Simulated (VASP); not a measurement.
Tc3Ge, 4 atoms in the cell. The structure is cubic, space group Fm-3m (No. 225). The conventional cell has a = 6.114 Å, b = 6.114 Å, c = 6.114 Å, α = 90.00°, β = 90.00°, γ = 90.00°. Tc (site symmetry -43m) has 10 Tc at 2.65 to 3.06 Å and 4 Ge at 2.65 Å within 3.5 Å. Within 3.5 Å of Tc (site symmetry m-3m) lie 8 Tc at 2.65 Å and 6 Ge at 3.06 Å. Within 3.5 Å of Ge (site symmetry m-3m) lie 14 Tc at 2.65 to 3.06 Å. 

| Item | Value |
| --- | --- |
| Program | VASP 6.6.1 |
| Task | single point |
| Functional | LDA |
| Potentials or basis | VASP PAW LDA potentials, release 64 (Tc_pv, Ge_d) |
| Cutoff | 500 eV |
| k mesh | 4 × 4 × 4 |
| Occupations | methfessel-paxton, width 0.05 eV |
| Spin | no spin polarisation |
| Dipole correction | no |
| Further INCAR settings | ALGO = Normal; EDIFF = 1e-06; NBANDS = 34 |

Potentials or basis: VASP PAW LDA potentials, release 64 (Tc_pv, Ge_d).

Launch:

```console
$ cat potpaw_LDA.64/Tc_pv/POTCAR potpaw_LDA.64/Ge_d/POTCAR > POTCAR
$ mpirun -np 1 vasp_std > vasp.out
```

Hardware: 1 thread of Intel Xeon 8259CL (shared host).

**Question.** Estimate the wall time of this run.

**Answer.** It took 24 s on 1 thread of Intel Xeon 8259CL, with other jobs on the host, peak memory 0.15 GiB. Counts: scf iterations 15, k points 8.
